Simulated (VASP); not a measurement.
A run of VASP 6.6.1 is set up as follows.

File INCAR:

```
ALGO     = Normal         # electronic algorithm
EDIFF    = 1E-6           # SCF threshold, eV
ENCUT    = 500            # plane-wave cutoff, eV
GGA      = PE             # functional
GGA_COMPAT= F            
ISIF     = 2              # what is computed and relaxed
ISMEAR   = 0              # smearing method
LASPH    = T              # aspherical terms in the spheres
LCHARG   = F              # write CHGCAR
LREAL    = F              # projectors in reciprocal space
LWAVE    = F              # write WAVECAR
NBANDS   = 22             # bands
NELM     = 120            # most SCF steps
PREC     = Accurate       # precision mode
SIGMA    = 0.1            # smearing width, eV
```

File KPOINTS:

```
k-points
0
Gamma
  4 4 4
```

The input POSCAR:

```
P3W
1.0
    4.0448083020      0.0000000000      0.0000000000
    0.0000000000      4.0448083020      0.0000000000
    0.0000000000      0.0000000000      4.0448083020
P W
3 1
Direct
    0.0000000000      0.5000000000      0.5000000000
    0.5000000000      0.0000000000      0.5000000000
    0.5000000000      0.5000000000      0.0000000000
    0.0000000000      0.0000000000      0.0000000000
```

Potentials or basis: VASP PAW PBE potentials, release 64 (P, W_sv).

The run is started by

```console
$ cat potpaw_PBE.64/P/POTCAR potpaw_PBE.64/W_sv/POTCAR > POTCAR
$ mpirun -np 1 vasp_std > vasp.out
```

**Question.** Estimate the pressure.

**Answer.** -15.2 GPa.

**Question.** Predict the band gap on the k mesh.

**Answer.** Zero (an odd number of electrons rules out a gap without spin polarisation).

Caveat: the k points lie up to 0.39 Å⁻¹ apart, too coarse for converged energies and pressures of a metal; spin-orbit coupling is left out, which moves the levels of the heavy elements; an odd number of electrons without spin polarisation forces a metal; a magnetic or distorted state may lie lower.

Time and hardware: the PBE single point behind this (4 atoms in its input) took 14 s (wall time) on one MPI rank of Intel Xeon 8481C. The host was shared, so the time is rough.
